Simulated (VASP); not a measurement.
Wanted: the native input for a VASP 6.6.1 run.

```yaml
Task: relaxation of cell and atoms
Functional: PBEsol
Potentials_or_basis: VASP PAW PBE potentials, release 64 (W_sv, Sb)
Cutoff: 500 eV
k_mesh: 12 × 12 × 12
Occupations: fermi-dirac, width 0.05 eV
Spin: no spin polarisation
Dipole_correction: no
Further_INCAR_settings: ALGO = Normal; EDIFF = 1e-07; IBRION = 2; EDIFFG = -0.005; NSW = 60; ISIF = 3
```

The structure of SbW (rocksalt type) lies in POSCAR:

```
SbW
1.0
    0.0000000000      2.8174980185      2.8174980185
    2.8174980185      0.0000000000      2.8174980185
    2.8174980185      2.8174980185      0.0000000000
W Sb
1 1
Direct
    0.0000000000      0.0000000000      0.0000000000
    0.5000000000      0.5000000000      0.5000000000
```

One way to write it, as run:

INCAR

```
ALGO = Normal
EDIFF = 1E-7
EDIFFG = -0.005
ENCUT = 500
GGA = PS
GGA_COMPAT = False
IBRION = 2
ISIF = 3
ISMEAR = -1
LASPH = True
LCHARG = False
LREAL = False
LWAVE = False
NELM = 120
NELMIN = 4
NSW = 60
PREC = Accurate
SIGMA = 0.05
```

KPOINTS

```
k-points
0
Gamma
  12 12 12
```

Potentials or basis: VASP PAW PBE potentials, release 64 (W_sv, Sb).

Run with:

```sh
$ cat potpaw_PBE.64/W_sv/POTCAR potpaw_PBE.64/Sb/POTCAR > POTCAR
$ mpirun -np 1 vasp_std > vasp.out
```

Results of the run:

```json
{
  "Relaxed volume": "20.60 Å³/atom",
  "Relaxed cell": "a = 3.877 Å, b = 3.877 Å, c = 3.877 Å, α = 60.00°, β = 60.00°, γ = 60.00°",
  "Space group after relaxing (to 0.1 Å)": "Fm-3m (No. 225)",
  "Energy gained by relaxing": "58.9 meV/atom",
  "Ionic steps": "7",
  "Pressure after relaxing": "0.0 GPa",
  "Band gap on the k mesh": "zero (an odd number of electrons rules out a gap without spin polarisation)"
}
```

Caveat: the PAW data sets were made with another functional, which shifts forces and pressure a little; spin-orbit coupling is left out, which moves the levels of the heavy elements; an odd number of electrons without spin polarisation forces a metal; a magnetic or distorted state may lie lower.

It took 3.6 min on 1 thread of Intel(R) Xeon(R) Processor (Emerald Rapids), on a shared host, peak memory 0.21 GiB.
